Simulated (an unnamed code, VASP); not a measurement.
One calculation of CuPd2O4, two programs

```
O Cu Pd
1.0
     0.00000    3.51267    0.00000
     3.51267    0.00000    0.00000
     1.75634    1.75634   -5.42722
O Cu Pd
4 1 2
Direct
  0.50000 0.00000 0.00000
  0.00000 0.50000 0.00000
  0.75000 0.25000 0.50000
  0.25000 0.75000 0.50000
  0.00000 0.00000 0.00000
  0.35310 0.35310 0.29380
  0.64690 0.64690 0.70620
```

Alike in both runs: task single point; functional r2SCAN; k mesh 9 × 9 × 9; occupations gaussian, width 0.1168 eV; no spin polarisation.

|  | VASP | unnamed code |
| --- | --- | --- |
| version | VASP 6.6.1 | unnamed code |
| potentials or method | VASP PAW PBE potentials, release 64 (O, Cu_sv_GW, Pd_sv_GW) | PAW plane waves |
| plane-wave cutoff (eV) | 900 | 500 |
| valence electrons in the cell | 79 | 79 |

VASP gave:

| Property | Result |
| --- | --- |
| rms of the force components (eV/Å) | 0.125 |

**Question.** Which values does the unnamed code return?

**Answer.** rms of the force components (eV/Å): 0.122.

VASP's potentials were made for PBE, not for r2SCAN. Atom by atom the forces differ by 0.003 eV/Å (rms over components).

Cost of the runs:

- unnamed code: 113 s of wall time on 1 thread of an AMD EPYC 7R43 (Zen 3), started by `dft run input.yaml --threads 1 --pin off --max-ram 2560MiB --backend cpu --events-out ev --progress --plain --runs-dir out`.

Each run was timed once on a host shared with other jobs, which can slow it. A run may also have computed things that aren't shown. The unnamed code was a development build.
